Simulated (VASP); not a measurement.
## WSe2: single point with r2SCAN

WSe2, a slab with vacuum:

```
CELL_PARAMETERS angstrom
3.31794 0.00000 0.00000
-1.65897 2.87342 0.00000
0.00000 0.00000 16.65814
ATOMIC_POSITIONS crystal
W 0.00448 0.00897 0.00000
Se 0.32811 0.65623 0.09979
Se 0.32811 0.65623 0.90021
```

This cell differs from its parent crystal: atoms displaced along a vibrational mode.

```yaml
Program: VASP 6.6.1
Task: single point
Functional: r2SCAN
Potentials_or_basis: VASP PAW PBE potentials, release 64 (W_sv, Se)
Cutoff: 520 eV
k_mesh: 12 × 12 × 2
Occupations: gaussian, width 0.05 eV
Spin: no spin polarisation
```

* Largest force: 1.070 eV/Å
* Band gap on the k mesh: 1.63 eV

Forces in eV/Å, atoms in the order of the input:
```
W    0.000 -1.070  0.000
Se   0.000  0.535  0.032
Se   0.000  0.535 -0.032
```

Levels at points of the mesh, in eV from the valence-band top:
| k point | band 11 | band 12 | band 13 | band 14 | band 15 | band 16 |
| --- | --- | --- | --- | --- | --- | --- |
| (0.00, 0.00, 0.00) | -1.61 | -1.15 | -0.26 | 2.79 | 3.10 | 3.35 |
| (0.50, 0.00, 0.00) | -2.17 | -1.25 | -0.84 | 2.50 | 2.89 | 3.88 |
| (0.00, 0.50, 0.00) | -2.34 | -1.13 | -1.08 | 2.45 | 2.88 | 4.23 |
| (0.00, 0.00, 0.50) | -1.61 | -1.15 | -0.26 | 2.79 | 3.10 | 3.35 |
| (0.50, 0.00, 0.50) | -2.17 | -1.25 | -0.84 | 2.50 | 2.89 | 3.88 |
| (0.00, 0.50, 0.50) | -2.34 | -1.13 | -1.08 | 2.45 | 2.88 | 4.23 |

Run time: 63 min on 1 thread of AMD EPYC 7R13, with other jobs on the host, peak memory 0.49 GiB.

Caveat: the cell differs from its parent crystal (atoms displaced along a vibrational mode); there is no dipole correction, which matters where the two faces differ; the PAW data sets were made with another functional, which shifts forces and pressure a little; spin-orbit coupling is left out, which moves the levels of the heavy elements.
